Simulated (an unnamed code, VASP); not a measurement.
# Two plane-wave programs on Sn3Te2O

```xyz
12
Lattice="4.2000 0.0000 0.0000 0.0000 4.2000 0.0000 0.0000 0.0000 17.5500" Properties=species:S:1:pos:R:3 pbc="T T T"
Sn    2.1000    0.0000    7.2306
Sn    0.0000    2.1000   10.3194
Sn    0.0000    2.1000    4.1418
Sn    0.0000    2.1000   16.4093
Sn    2.1000    0.0000    1.1408
Sn    2.1000    0.0000   13.4082
Te    0.0000    2.1000    7.2306
Te    2.1000    0.0000   10.3194
Te    2.1000    0.0000    4.1418
Te    0.0000    2.1000   13.4082
O     2.1000    2.1000    0.0000
O     0.0000    0.0000    0.0000
```

Alike in both runs: task relaxation of cell and atoms; functional PBE; k mesh 3 × 3 × 1; occupations gaussian, width 0.15 eV; no spin polarisation.

```csv
,VASP,unnamed code
version,VASP 6.6.1,unnamed code
potentials or method,"VASP PAW PBE potentials, release 64 (Sn_d, Te, O), cutoff 600 eV","scalar-relativistic, plane waves, PAW"
valence electrons in the cell,120,160
```

The unnamed code gave:

* gap on the k mesh at the Fermi level, each at its own relaxed structure (eV): 0.76
* relaxed volume (Å³/atom): 31.10
* relaxed length of the cell vector where the two differ most in proportion (Å): 19.192

Task: Estimate VASP's values.

Result: gap on the k mesh at the Fermi level, each at its own relaxed structure (eV): 0.71; relaxed volume (Å³/atom): 31.37; relaxed length of the cell vector where the two differ most in proportion (Å): 19.481.

VASP's potentials hold 120 valence electrons a cell and the unnamed code's 160, so a difference there can come from the potentials and not from the codes.

The k mesh is coarse, so the values compare programs but aren't converged. Spin-orbit coupling is off throughout. Noted on VASP's run: the volume moved by over 15 %.

Time and hardware:

- unnamed code: 29 s of wall time on 1 thread of an Intel Xeon 6975P-C (Granite Rapids), started by `dft run input.yaml --threads 1 --pin off --max-ram 2560MiB --backend cpu --events-out ev --progress --plain --runs-dir out`.

Each time is that of a single run on a shared host, so it is rough. The unnamed code's time covers its whole relaxation, of 7 steps. The unnamed code was a development build. These times show the scale of the cost.
